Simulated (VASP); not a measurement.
BaTlN:

```
Ba Tl N
1.0
     2.72048   -2.73299    0.00000
     2.72048    2.73299    0.00000
     0.00000    0.00000    6.31793
Ba Tl N
1 1 1
Direct
  0.50000 0.50000 0.00000
  0.50000 0.50000 0.50000
  0.00000 0.00000 0.00000
```

The cell was generated, and may not be a known phase.

* Program: VASP 6.6.1
* Task: relaxation of cell and atoms
* Functional: PBE
* Potentials or basis: VASP PAW PBE potentials, release 64 (Ba_sv, Tl_d, N)
* Cutoff: 600 eV
* k mesh: 4 × 4 × 2
* Occupations: gaussian, width 0.15 eV
* Spin: no spin polarisation

At the start: pressure 0.3 GPa; volume 31.32 Å³/atom.

**Question.** Where does the relaxation end?

**Answer.** Over 8 steps the energy falls by 198.0 meV/atom and the volume is 35.46 Å³/atom (+13.2 %); space group P4/mmm (No. 123, to 0.1 Å) before and after.

The path:
| step | energy change (eV) | largest force (eV/Å) | pressure (GPa) | volume (Å³) |
| --- | --- | --- | --- | --- |
| 1 | 0.0000 | 0.0000 | 0.28 | 93.95 |
| 2 | -0.4572 | 0.0000 | 1.00 | 94.08 |
| 3 | -0.5009 | 0.0000 | 1.97 | 93.85 |
| 4 | -0.5018 | 0.0000 | 2.64 | 93.69 |
| 5 | -0.5726 | 0.0000 | 0.11 | 101.72 |
| 6 | -0.5746 | 0.0000 | -0.30 | 103.48 |
| 7 | -0.5896 | 0.0000 | -0.15 | 105.01 |
| 8 | -0.5939 | 0.0000 | 0.04 | 106.38 |

Final structure:
```cif
data_structure
_symmetry_space_group_name_H-M 'P 1'
_symmetry_Int_Tables_number 1
_cell_length_a 3.6563
_cell_length_b 3.6563
_cell_length_c 7.9575
_cell_angle_alpha 90.000
_cell_angle_beta 90.000
_cell_angle_gamma 89.770
_cell_volume 106.38
loop_
_atom_site_label
_atom_site_type_symbol
_atom_site_fract_x
_atom_site_fract_y
_atom_site_fract_z
_atom_site_occupancy
Ba1 Ba 0.50000 0.50000 0.00000 1
Tl1 Tl 0.50000 0.50000 0.50000 1
N1 N 0.00000 0.00000 0.00000 1
```

Caveat: the k points lie up to 0.43 Å⁻¹ apart in the final cell, too coarse for converged energies and pressures of a metal; a cell axis changed by over 15 % at a fixed basis, so the end point is rough.

The PBE cell relaxation behind this (3 atoms in its input) needed 2.5 min on one MPI rank of Intel Xeon 8481C. The command was `mpirun -np 1 vasp_std > vasp.out`. The host was shared with other jobs.
